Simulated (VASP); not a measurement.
# Hf in VASP: single point with LDA

Aim: the single point of Hf with LDA.

Everything below comes from runs of VASP 6.6.1. Logs are shortened: lines on timing, memory, paths and dates and some standing lists are left out, and cuts for length are marked.

### 1 The cell of the first run

The cell holds a slab with vacuum, 12 atoms: a = 5.411 Å, b = 5.411 Å, c = 28.836 Å, α = 90.00°, β = 90.00°, γ = 120.00°.

### 2 Single point, LDA

Input file INCAR:

```
ALGO = Normal
DIPOL = 0.5 0.5 0.334
EDIFF = 1E-6
ENCUT = 400
GGA = CA
GGA_COMPAT = False
IDIPOL = 3
ISIF = 2
ISMEAR = 1
LASPH = True
LCHARG = False
LDIPOL = True
LREAL = False
LWAVE = False
NBANDS = 72
NELM = 120
NELMDL = -8
PREC = Accurate
SIGMA = 0.1
```

Input file KPOINTS:

```
k-points
0
Gamma
  9 9 1
```

Input file POSCAR:

```
Hf
1.0
    0.0000000284      5.4114904292      0.0000000000
   -4.6864881983     -2.7057451900      0.0000000000
    0.0000000000      0.0000000000     28.8357822815
Hf
12
Direct
    0.6666670000      0.6666670000      0.2080748128
    0.3333330000      1.0000000000      0.2080748128
    0.0000000000      0.3333330000      0.2080748128
    0.3334384166      0.3335913796      0.2883966826
    0.0001529629      0.6665615834      0.2883966826
    0.6664086204     -0.0001529629      0.2883966826
    0.6662540001      0.6661768089      0.3764981873
    0.3338231911      1.0000771912      0.3764981873
   -0.0000771912      0.3337459999      0.3764981873
    0.3244149040      0.3237021550      0.4619543786
   -0.0007127490      0.6755850960      0.4619543786
    0.6762978450      0.0007127490      0.4619543786
```

Potentials or basis: VASP PAW LDA potentials, release 64 (Hf_pv).

Run with:

```bash
> cat potpaw_LDA.64/Hf_pv/POTCAR > POTCAR
> mpirun -np 1 vasp_std > vasp.out
```

OUTCAR:

```text
EDIFF = 1E-6
   ENCUT = 400
   GGA = CA
   ISIF = 2
   ISMEAR = 1
   LASPH = True
   LREAL = False
   NELM = 120
   NELMDL = -8
   PREC = Accurate

 ion  position               nearest neighbor table
   1  0.667  0.667  0.208-   4 2.94   6 2.94   5 2.94   2 3.12   3 3.12   3 3.12   2 3.12   3 3.12
                             2 3.12
   2  0.333  0.000  0.208-   6 2.94   5 2.94   4 2.94   3 3.12   1 3.12   1 3.12   3 3.12   3 3.12
                             1 3.12
   3  0.000  0.333  0.208-   5 2.94   4 2.94   6 2.94   2 3.12   1 3.12   1 3.12   1 3.12   2 3.12
                             2 3.12
   4  0.333  0.334  0.288-   1 2.94   3 2.94   2 2.94   7 3.11   9 3.12   8 3.12   5 3.12   6 3.12
                             6 3.12   5 3.12   6 3.13   5 3.13
   5  0.000  0.667  0.288-   3 2.94   2 2.94   1 2.94   9 3.11   8 3.12   7 3.12   4 3.12   6 3.12
                             4 3.12   6 3.12   6 3.13   4 3.13
   6  0.666  1.000  0.288-   2 2.94   1 2.94   3 2.94   8 3.11   7 3.12   9 3.12   5 3.12   4 3.12
                             4 3.12   5 3.12   5 3.13   4 3.13
   7  0.666  0.666  0.376-  11 3.04  12 3.04  10 3.08   4 3.11   6 3.12   5 3.12   9 3.12   8 3.12
                             8 3.12   9 3.12   8 3.13   9 3.13
   8  0.334  0.000  0.376-  10 3.04  11 3.04  12 3.08   6 3.11   5 3.12   4 3.12   9 3.12   7 3.12
                             7 3.12   9 3.12   9 3.13   7 3.13
   9  1.000  0.334  0.376-  12 3.04  10 3.04  11 3.08   5 3.11   4 3.12   6 3.12   7 3.12   8 3.12
                             7 3.12   8 3.12   8 3.13   7 3.13
  10  0.324  0.324  0.462-  12 3.04  11 3.04   8 3.04   9 3.04   7 3.08  12 3.16  11 3.16  11 3.17
                            12 3.17
  11  0.999  0.676  0.462-  12 3.04  10 3.04   7 3.04   8 3.04   9 3.08  10 3.16  12 3.16  10 3.17
                            12 3.17
  12  0.676  0.001  0.462-  11 3.04  10 3.04   9 3.04   7 3.04   8 3.08  10 3.16  11 3.16  11 3.17
                            10 3.17

  LATTYP: Found a hexagonal cell.
 ALAT       =     5.4114904292
 C/A-ratio  =     5.3286211366

  Lattice vectors:

 A1 = (   0.0000000284,   5.4114904292,   0.0000000000)
 A2 = (  -4.6864881983,  -2.7057451900,   0.0000000000)
 A3 = (   0.0000000000,   0.0000000000,  28.8357822815)

Analysis of symmetry for initial positions (statically):
=====================================================================
 Subroutine PRICEL returns:
 Original cell was already a primitive cell.

 Routine SETGRP: Setting up the symmetry group for a
 hexagonal supercell.

 Subroutine GETGRP returns: Found  3 space group operations
 (whereof  3 operations were pure point group operations)
 out of a pool of 24 trial point group operations.

The static configuration has the point symmetry C_3 .

Analysis of symmetry for dynamics (positions and initial velocities):
=====================================================================
 Subroutine PRICEL returns:
[... 145 lines left out ...]
   LHFCALC =     F    Hartree Fock is set to
   AEXX    =    0.0000 exact exchange contribution
   IVDW    =     0    specifies the selected vdW correction
   LEPSILON=     F    determine dielectric tensor
   LRPA    =     F    only Hartree local field effects (RPA)
 non-spin polarized calculation
 Methfessel and Paxton  Order N= 1 SIGMA  =   0.10
  energy-cutoff  :      400.00
  volume of cell :      731.30
 maximum number of plane-waves:     13308
   NGX = 17   NGY = 17   NGZ = 95

 dipolmoment           0.000000      0.000000     -0.100699 electrons x Angstroem

 number of electron     120.0000003 magnetization

 dipolmoment           0.000000      0.000000      0.013097 electrons x Angstroem

 Free energy of the ion-electron system (eV)
  ---------------------------------------------------
  ext. energy  EPLUGINS =         0.00000000
  ---------------------------------------------------
  free energy    TOTEN  =      -121.96763179 eV

  energy without entropy =     -121.96923673  energy(sigma->0) =     -121.96816677

 E-fermi :  -1.1339     XC(G=0):  -4.7969

 val. band max:       -1.1438711004   @ k =   0.0000   0.0000   0.0000
 cond. band min:      -1.1304094850   @ k =   0.2222   0.0000   0.0000
 fundamental gap:      0.0134616155
 Fermi energy:        -1.1339014149

 k-point     1 :       0.0000    0.0000    0.0000
  band No.  band energies     occupation
      1     -32.0142      2.00000
      2     -31.9183      2.00000
      3     -31.8847      2.00000
      4     -31.8645      2.00000
      5     -31.8645      2.00000
      6     -31.8249      2.00000
[... 1114 lines left out ...]
     71       0.0923     -0.00000
     72       0.0939     -0.00000

------------------------ aborting loop because EDIFF is reached ----------------------------------------

 vacuum level on the upper side and lower side of the slab       (xc-potential included)         0.040        -0.051

  FORCE on cell =-STRESS in cart. coord.  units (eV):
  Direction    XX          YY          ZZ          XY          YZ          ZX
  --------------------------------------------------------------------------------------
  -------------------------------------------------------------------------------------
  Total       -6.2681130     -6.2681130     -4.9468962      0.0000001      0.0000000      0.0000000
  in kB      -13.7325516    -13.7325516    -10.8379520      0.0000002      0.0000000      0.0000000
  external PRESSURE =     -12.7676851 kB  Pullay stress =       0.0000000 kB

 VOLUME and BASIS-vectors are now :
 -----------------------------------------------------------------------------
  energy-cutoff  :      400.00
  volume of cell :      731.30
      direct lattice vectors                 reciprocal lattice vectors
     0.000000028  5.411490429  0.000000000    -0.106689695  0.184791975  0.000000000
    -4.686488198 -2.705745190  0.000000000    -0.213379392  0.000000001  0.000000000
     0.000000000  0.000000000 28.835782281     0.000000000  0.000000000  0.034679135

 POSITION                                       TOTAL-FORCE (eV/Angst)
 -----------------------------------------------------------------------------------
     -3.12433      1.80383      6.00000         0.007396     -0.002405     -0.006157
      0.00000      1.80383      6.00000        -0.001615      0.007608     -0.006157
     -1.56216     -0.90191      6.00000        -0.005781     -0.005202     -0.006157
     -1.56337      0.90179      8.31614         0.017500     -0.000108     -0.064343
     -3.12383     -1.80272      8.31614        -0.008843     -0.015102     -0.064343
     -4.68577      0.90093      8.31614        -0.008657      0.015209     -0.064343
     -3.12203      1.80292     10.85662         0.058835     -0.046384      0.800103
     -0.00036      1.80627     10.85662         0.010752      0.074145      0.800103
     -1.56410      4.50804     10.85662        -0.069587     -0.027761      0.800103
     -1.51703      0.87971     13.32082        -0.266189      0.137985     -0.729602
     -3.16612      3.57967     13.32082         0.252593      0.161534     -0.729602
     -0.00334      3.65785     13.32082         0.013596     -0.299519     -0.729602
 -----------------------------------------------------------------------------------
    total drift:                                0.000000      0.000000     -0.002485

  FREE ENERGIE OF THE ION-ELECTRON SYSTEM (eV)
  ---------------------------------------------------
  free  energy   TOTEN  =      -121.9676317874 eV

  energy  without entropy=     -121.9692367333  energy(sigma->0) =     -121.96816677

 vacuum level on the upper side and lower side of the slab         3.534         3.440
```

Wall time 46 min (1 thread of Intel Xeon Platinum 8488C (Sapphire Rapids), shared host); peak memory 0.65 GiB.

Results:

```
Free energy            : -121.9676 eV
Largest force          : 0.804 eV/Å
Band gap on the k mesh : zero (bands 60 and 61 overlap by 0.38 eV)
```

Forces on the atoms (eV/Å):
```
Hf   0.007 -0.002 -0.006
Hf  -0.002  0.008 -0.006
Hf  -0.006 -0.005 -0.006
Hf   0.018  0.000 -0.064
Hf  -0.009 -0.015 -0.064
Hf  -0.009  0.015 -0.064
Hf   0.059 -0.046  0.800
Hf   0.011  0.074  0.800
Hf  -0.070 -0.028  0.800
Hf  -0.266  0.138 -0.730
Hf   0.253  0.162 -0.730
Hf   0.014 -0.300 -0.730
```

Levels at points of the mesh, in eV from the Fermi level:
```csv
k point,band 58,band 59,band 60,band 61,band 62,band 63
"(0.00, 0.00, 0.00)",0.05,0.09,0.09,0.16,0.21,0.23
```

Caveat: spin-orbit coupling is left out, which moves the levels of the heavy elements.
